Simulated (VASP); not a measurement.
A run of VASP 6.6.1 is set up as follows.

File INCAR:

```
  ALGO = Normal
  EDIFF = 1E-8
  ENCUT = 400
  GGA = PS
  GGA_COMPAT = F
  ISIF = 2
  ISMEAR = -1
  LASPH = T
  LCHARG = F
  LEFG = T
  LREAL = F
  LWAVE = F
  NBANDS = 14
  NELM = 120
  PREC = Accurate
  SIGMA = 0.05
```

The input KPOINTS:

```
k-points
0
Gamma
  13 13 7
```

Contents of POSCAR:

```
Na
1.0
    3.7670009976      0.0000000000      0.0000000000
   -1.8835004988      3.2623185600      0.0000000000
    0.0000000000      0.0000000000      6.2155400000
Na
2
Direct
    0.3333333333      0.6666666667      0.2500000000
    0.6666666667      0.3333333333      0.7500000000
```

Potentials or basis: VASP PAW PBE potentials, release 64 (Na_pv).

The run is started by

```console
$ cat potpaw_PBE.64/Na_pv/POTCAR > POTCAR
$ mpirun -np 1 vasp_std > vasp.out
```

(1) What does it give for the band gap on the k mesh?

(2) What does it give for the pressure?

Answers

(1) zero (bands 7 and 8 overlap by 3.34 eV).

(2) -0.5 GPa.

Caveat: the cell differs from its parent crystal (zz strain of +1 %); without QUAD_EFG the Cq values of the log hold for a quadrupole moment of 1 mb, not for the nuclei; the PAW data sets were made with another functional, which shifts forces and pressure a little.

The VASP run behind this (2 atoms in its input) took 50 s of wall time on one MPI rank of Intel Xeon 8481C. The host was shared with other jobs, which can slow a run.
